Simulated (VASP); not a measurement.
# C (P6_3/mmc) in VASP: further runs, part 2 of 2

VASP 6.6.1.

### Step 5. Single point, PBEsol+D3(BJ)

The input, INCAR:

```
SYSTEM = C
PREC = Accurate
ENCUT = 600
EDIFF = 1E-6
ISMEAR = -1
SIGMA = 0.15
LREAL = .False.
LASPH = .True.
NELM = 120
ALGO = Normal
ISIF = 2
LWAVE = .False.
LCHARG = .False.
GGA = PS
IVDW = 12
NBANDS = 16
GGA_COMPAT = .False.
```

The input, KPOINTS:

```
regular mesh
0
Gamma
  21 21 8
  0 0 0
```

The input, POSCAR:

```
C
1.0
    2.3766915230      0.0000000000      0.0000000000
   -1.1883457615      2.0582752358      0.0000000000
    0.0000000000      0.0000000000      6.3623732078
C
4
Direct
    0.0000000000      0.0000000000      0.0025000000
    0.0000000000      0.0000000000      0.5025000000
    0.3333333333      0.6666666667      0.0025000000
    0.6666666667      0.3333333333      0.5025000000
```

Potentials or basis: VASP PAW PBE potentials, release 64 (C).

On the command line:

```sh
> cat potpaw_PBE.64/C/POTCAR > POTCAR
> mpirun -np 1 vasp_std > vasp.out
```

OUTCAR:

```text
SYSTEM = C
   PREC = Accurate
   ENCUT = 600
   EDIFF = 1E-6
   ISMEAR = -1
   LREAL = .False.
   LASPH = .True.
   NELM = 120
   ISIF = 2
   GGA = PS
   IVDW = 12
 IVDW          = 12

 ion  position               nearest neighbor table
   1  0.000  0.000  0.002-   3 1.37   3 1.37   3 1.37
   2  0.000  0.000  0.502-   4 1.37   4 1.37   4 1.37
   3  0.333  0.667  0.002-   1 1.37   1 1.37   1 1.37
   4  0.667  0.333  0.502-   2 1.37   2 1.37   2 1.37

  LATTYP: Found a hexagonal cell.
 ALAT       =     2.3766915230
 C/A-ratio  =     2.6769873777

  Lattice vectors:

 A1 = (   2.3766915230,   0.0000000000,   0.0000000000)
 A2 = (  -1.1883457615,   2.0582752358,   0.0000000000)
 A3 = (   0.0000000000,   0.0000000000,   6.3623732078)

Analysis of symmetry for initial positions (statically):
=====================================================================
 Subroutine PRICEL returns:
 Original cell was already a primitive cell.

 Routine SETGRP: Setting up the symmetry group for a
 hexagonal supercell.

 Subroutine GETGRP returns: Found 24 space group operations
 (whereof  6 operations were pure point group operations)
 out of a pool of 24 trial point group operations.

The static configuration has the point symmetry C_3v.
 The point group associated with its full space group is D_6h.

Analysis of symmetry for dynamics (positions and initial velocities):
=====================================================================
 Subroutine PRICEL returns:
 Original cell was already a primitive cell.

 Routine SETGRP: Setting up the symmetry group for a
 hexagonal supercell.

 Subroutine GETGRP returns: Found 24 space group operations
 (whereof  6 operations were pure point group operations)
 out of a pool of 24 trial point group operations.

The dynamic configuration has the point symmetry C_3v.
 The point group associated with its full space group is D_6h.

 Subroutine INISYM returns: Found 24 space group operations
 (whereof  6 operations are pure point group operations),
 and found     1 'primitive' translations

----------------------------------------------------------------------------------------

                                     Primitive cell

  volume of cell :      31.1240

  direct lattice vectors                    reciprocal lattice vectors
     2.376691523  0.000000000  0.000000000     0.420752963  0.242921836  0.000000000
    -1.188345761  2.058275236  0.000000000     0.000000000  0.485843673  0.000000000
     0.000000000  0.000000000  6.362373208     0.000000000  0.000000000  0.157174056

  length of vectors
     2.376691523  2.376691523  6.362373208     0.485843673  0.485843673  0.157174056

  position of ions in fractional coordinates (direct lattice)
     0.000000000  0.000000000  0.002500000
     0.000000000  0.000000000  0.502500000
     0.333333333  0.666666667  0.002500000
     0.666666667  0.333333333  0.502500000

  ion indices of the primitive-cell ions
   primitive index   ion index
                 1           1
                 2           2
                 3           3
                 4           4

----------------------------------------------------------------------------------------

[... 25 lines left out ...]
            Coordinates               Weight
  0.000000  0.000000  0.000000      1.000000
  0.047619  0.000000  0.000000      6.000000
  0.095238  0.000000  0.000000      6.000000
  0.142857  0.000000  0.000000      6.000000
  0.190476  0.000000  0.000000      6.000000
  0.238095  0.000000  0.000000      6.000000
[... 16 lines left out ...]
  0.142857  0.095238  0.000000     12.000000
  0.190476  0.095238  0.000000     12.000000
 [... further k-points ...]
   k-points           NKPTS =    240   k-points in BZ     NKDIM =    240   number of bands    NBANDS=     16
   number of dos      NEDOS =    301   number of ions     NIONS =      4
   total plane-waves  NPLWV =  21600
   dimension x,y,z NGX =    20 NGY =   20 NGZ =   54
   dimension x,y,z NGXF=    40 NGYF=   40 NGZF=  108
   ions per type =               4
   NGX,Y,Z   is equivalent  to a cutoff of  13.99, 13.99, 14.11 a.u.
   NGXF,Y,Z  is equivalent  to a cutoff of  27.98, 27.98, 28.22 a.u.
 SYSTEM =  C
   PREC   = accura    normal or accurate (medium, high low for compatibility)
   ISTART =      0    job   : 0-new  1-cont  2-samecut
   ICHARG =      2    charge: 1-file 2-atom 10-const
   ISPIN  =      1    spin polarized calculation?
   LNONCOLLINEAR =      F non collinear calculations
   LSORBIT =      F    spin-orbit coupling
   LASPH  =      T    aspherical Exc in radial PAW
   ENCUT  =  600.0 eV  44.10 Ry    6.64 a.u.   4.75  4.75 12.71*2*pi/ulx,y,z
   NELM   =    120;   NELMIN=  2; NELMDL= -5     # of ELM steps
   EDIFF  = 0.1E-05   stopping-criterion for ELM
   LREAL  =      F    real-space projection
   EDIFFG = 0.1E-04   stopping-criterion for IOM
   NSW    =      0    number of steps for IOM
   IBRION =     -1    ionic relax: 0-MD 1-quasi-New 2-CG
   NFREE  =      0    steps in history (QN), initial steepest desc. (CG)
   ISIF   =      2    stress and relaxation
   ISYM   =      2    0-nonsym 1-usesym 2-fastsym
   POTIM  = 0.5000    time-step for ionic-motion
   TEBEG  =    0.0;   TEEND  =   0.0 temperature during run
   PSTRESS=    0.0 pullay stress
   NELECT =      16.0000    total number of electrons
   NUPDOWN=      -1.0000    fix difference up-down
   EMIN   =  10.00;   EMAX   =-10.00  energy-range for DOS
   EFERMI =   0.00;   METHOD = LEGACY
   ISMEAR =    -1;   SIGMA  =   0.15  broadening in eV -4-tet -1-fermi 0-gaus
   EFERMI_NEDOS =   21; number of points for ismear=-14 and -15
   IALGO  =     38    algorithm
   IMIX   =      4    mixing-type and parameters
     AMIX     =   0.40;   BMIX     =  1.00
     AMIX_MAG =   1.60;   BMIX_MAG =  1.00
  volume/ion in A,a.u.               =       7.78        52.51
  Fermi-wavevector in a.u.,A,eV,Ry     =   1.311444  2.478269 23.400454  1.719885
  Thomas-Fermi vector in A             =   2.441905
   LORBIT       =      0    0 simple, 1 ext, 2 COOP (PROOUT), +10 PAW based schemes
   GGA     = PS    functional components
   LHFCALC =     F    Hartree Fock is set to
   AEXX    =    0.0000 exact exchange contribution
   IVDW    =    12    specifies the selected vdW correction
   LEPSILON=     F    determine dielectric tensor
   LRPA    =     F    only Hartree local field effects (RPA)
 non-spin polarized calculation
  energy-cutoff  :      600.00
  volume of cell :       31.12
 maximum number of plane-waves:      1058
 NGX is ok and might be reduce to    20

 number of electron      16.0000000 magnetization

 Free energy of the ion-electron system (eV)
  ---------------------------------------------------
  ext. energy  EPLUGINS =         0.00000000
  ---------------------------------------------------
  free energy    TOTEN  =       -38.20391919 eV

  energy without entropy =      -38.19955602  energy(sigma->0) =      -38.20173761

 E-fermi :   5.7683     XC(G=0): -11.1493

 val. band max:        5.7650300079   @ k =   0.3333   0.3333   0.3750
 cond. band min:       5.7737381627   @ k =   0.3333   0.3333   0.5000
 fundamental gap:      0.0087081548
 Fermi energy:         5.7682928586

 k-point     1 :       0.0000    0.0000    0.0000
  band No.  band energies     occupation
      1     -14.8002      2.00000
      2     -14.3598      2.00000
      3      -3.8001      2.00000
      4      -1.2681      2.00000
      5       2.8574      2.00000
      6       2.8574      2.00000
[... 433 lines left out ...]
      3      -1.8112      2.00000
      4      -1.5281      2.00000
      5      -1.4093      2.00000
      6       0.0672      2.00000
[... 8 lines left out ...]
     15      19.0886      0.00000
     16      19.3597      0.00000

 [... further k-points ...]

------------------------ aborting loop because EDIFF is reached ----------------------------------------

 Edisp (eV)   -0.44810

 E8    (eV) :    -0.2180

  FORCE on cell =-STRESS in cart. coord.  units (eV):
  Direction    XX          YY          ZZ          XY          YZ          ZX
  --------------------------------------------------------------------------------------
  -------------------------------------------------------------------------------------
  Total      10.70726    10.70726     0.19501    -0.00000     0.00000     0.00000
  in kB     551.18029   551.18029    10.03837    -0.00000     0.00000     0.00000
  external pressure =      370.80 kB  Pullay stress =        0.00 kB

 VOLUME and BASIS-vectors are now :
 -----------------------------------------------------------------------------
  energy-cutoff  :      600.00
  volume of cell :       31.12
      direct lattice vectors                 reciprocal lattice vectors
     2.376691523  0.000000000  0.000000000     0.420752963  0.242921836  0.000000000
    -1.188345761  2.058275236  0.000000000     0.000000000  0.485843673  0.000000000
     0.000000000  0.000000000  6.362373208     0.000000000  0.000000000  0.157174056

 POSITION                                       TOTAL-FORCE (eV/Angst)
 -----------------------------------------------------------------------------------
      0.00000      0.00000      0.01591        -0.000000      0.000000      0.000000
      0.00000      0.00000      3.19709         0.000000      0.000000     -0.000000
     -0.00000      1.37218      0.01591         0.000000     -0.000000      0.000000
      1.18835      0.68609      3.19709        -0.000000      0.000000      0.000000
 -----------------------------------------------------------------------------------
    total drift:                               -0.000000     -0.000000      0.000008

  FREE ENERGIE OF THE ION-ELECTRON SYSTEM (eV)
  ---------------------------------------------------
  free  energy   TOTEN  =       -38.6520202942 eV

  energy  without entropy=      -38.6476571281  energy(sigma->0) =      -38.64983871
```

OSZICAR:

```text
N       E                     dE             d eps       ncg     rms          rms(c)
DAV:   1     0.339982627409E+02    0.33998E+02   -0.89243E+03  7680   0.106E+03
DAV:   2    -0.387191149646E+02   -0.72717E+02   -0.66007E+02 10944   0.200E+02
DAV:   3    -0.413618363339E+02   -0.26427E+01   -0.26307E+01  9832   0.349E+01
DAV:   4    -0.413803498530E+02   -0.18514E-01   -0.18506E-01  9752   0.351E+00
DAV:   5    -0.413805916478E+02   -0.24179E-03   -0.24179E-03  9776   0.381E-01    0.103E+01
DAV:   6    -0.389463568135E+02    0.24342E+01   -0.15560E+00  9208   0.829E+00    0.594E+00
DAV:   7    -0.381982606257E+02    0.74810E+00   -0.18583E+00  9384   0.918E+00    0.169E+00
DAV:   8    -0.382067015232E+02   -0.84409E-02   -0.10342E-01  9040   0.198E+00    0.493E-01
DAV:   9    -0.382038290060E+02    0.28725E-02   -0.37888E-03  9312   0.444E-01    0.118E-01
DAV:  10    -0.382039313855E+02   -0.10238E-03   -0.63229E-04  9440   0.170E-01    0.903E-02
DAV:  11    -0.382039182995E+02    0.13086E-04   -0.36587E-05  9432   0.418E-02    0.363E-03
DAV:  12    -0.382039191902E+02   -0.89065E-06   -0.11659E-06  8176   0.754E-03
   1 F= -.38652020E+02 E0= -.38649839E+02  d E =-.436317E-02
```

stdout:

```text
POSCAR found type information on POSCAR C
 POSCAR found :  1 types and       4 ions
 scaLAPACK will be used
 -----------------------------------------------------------------------------
|                                                                             |
|                                                                             |
|     You enforced a specific xc type in the INCAR file but a different       |
|     I HOPE YOU KNOW WHAT YOU ARE DOING!                                     |
|                                                                             |
 -----------------------------------------------------------------------------

 LDA part: xc-table for (Slater+PW92), standard interpolation
 POSCAR, INCAR and KPOINTS ok, starting setup
 FFT: planning ... GRIDC
 FFT: planning ... GRID_SOFT
 FFT: planning ... GRID
 WAVECAR not read
 entering main loop
```

It took 3.8 min on 1 thread of Oxide Virtual Turin-like, shared host; peak memory 0.21 GiB.

What came out:

* Free energy: -38.6520 eV
* Pressure: 37.1 GPa
* Band gap on the k mesh: zero (bands 8 and 9 overlap by 0.05 eV)
* Dispersion energy per atom: -0.112 eV

Caveat: the stress differs along the axes, from 1 to 55 GPa; the PAW data sets were made with another functional, which shifts forces and pressure a little.

### Step 6. Overview

```csv
cell,cutoff (eV),smearing,gap on the mesh (eV),pressure (GPa)
"a = 2.377, b = 2.377, c = 6.362 Å, angles 90.0, 90.0, 120.0°, 4 atoms",520,gaussian 0.15 eV,none,37.6
"a = 2.454, b = 2.454, c = 5.966 Å, angles 90.0, 90.0, 120.0°, 4 atoms",520,gaussian 0.15 eV,none,4.3
"a = 2.303, b = 2.303, c = 6.955 Å, angles 90.0, 90.0, 120.0°, 4 atoms",520,gaussian 0.15 eV,none,70.8
"a = 2.377, b = 2.377, c = 6.362 Å, angles 90.0, 90.0, 120.0°, 4 atoms",600,fermi-dirac 0.15 eV,none,37.1
```

Alike in all rows: task single point; level PBEsol+D3(BJ); potentials or basis VASP PAW PBE potentials, release 64 (C); no spin polarisation; k mesh 21 × 21 × 8.

Caveats: the PAW data sets were made with another functional, which shifts forces and pressure a little; the stress differs along the axes, from 1 to 56 GPa (at least some runs); the cell stands under pressure (at least some runs); the stress differs along the axes, from -2 to 107 GPa (at least some runs); the stress differs along the axes, from 1 to 55 GPa (at least some runs).

Total energies depend on the potentials used, so only differences within one code and one set of settings carry meaning.
